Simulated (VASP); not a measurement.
Runs of VASP 6.6.1 on YN. The structure is hexagonal, space group P6_3/mmc (No. 194). Conventional cell: a = 4.019 Å, b = 4.019 Å, c = 4.904 Å, α = 90.00°, β = 90.00°, γ = 120.00°. Within 3.1 Å of Y (site symmetry -6m2) lie 5 N at 2.32 to 2.45 Å. Within 3.1 Å of N (site symmetry -6m2) lie 5 Y at 2.32 to 2.45 Å. 

| k mesh | smearing | gap on the mesh (eV) | pressure (GPa) |
| --- | --- | --- | --- |
| 8 × 8 × 1 | gaussian 0.01 eV | 0.50 | 7.8 |
| 6 × 6 × 4 | gaussian 0.01 eV | 0.64 | -3.2 |
| 6 × 6 × 4 | methfessel-paxton 0.001 eV | 0.64 | -3.2 |
| 2 × 2 × 2 | gaussian 0.01 eV | 1.73 | (b) |
| 3 × 3 × 3 | gaussian 0.01 eV | 0.64 | (a) |
| 6 × 6 × 4 | fermi-dirac 0.05 eV | 0.64 | -3.2 |

Alike in all rows: task single point; level PBEsol; potentials or basis VASP PAW PBE potentials, release 64 (Y_sv, N); no spin polarisation; cell as given; cutoff (eV) 600.

**Question.** Fill in the values left out.

**Answer.** (a) -3.3; (b) -0.8.

Caveats: some runs use coarse meshes; the PAW data sets were made with another functional, which shifts forces and pressure a little; semilocal functionals underestimate gaps, and a narrow one can read as zero (at least some runs); the cell stands under tension (at least some runs).

A k mesh can miss the band edges, and the runs leave out spin-orbit coupling on Y.

Timing: 6 timed runs behind this (PBEsol single point; inputs of 4 atoms) took 16 to 55 s of wall time each (median 32 s), on one MPI rank of AMD EPYC 7R43 (Zen 3). Launch command: `mpirun -np 1 vasp_std > vasp.out`. The hosts were shared with other jobs.
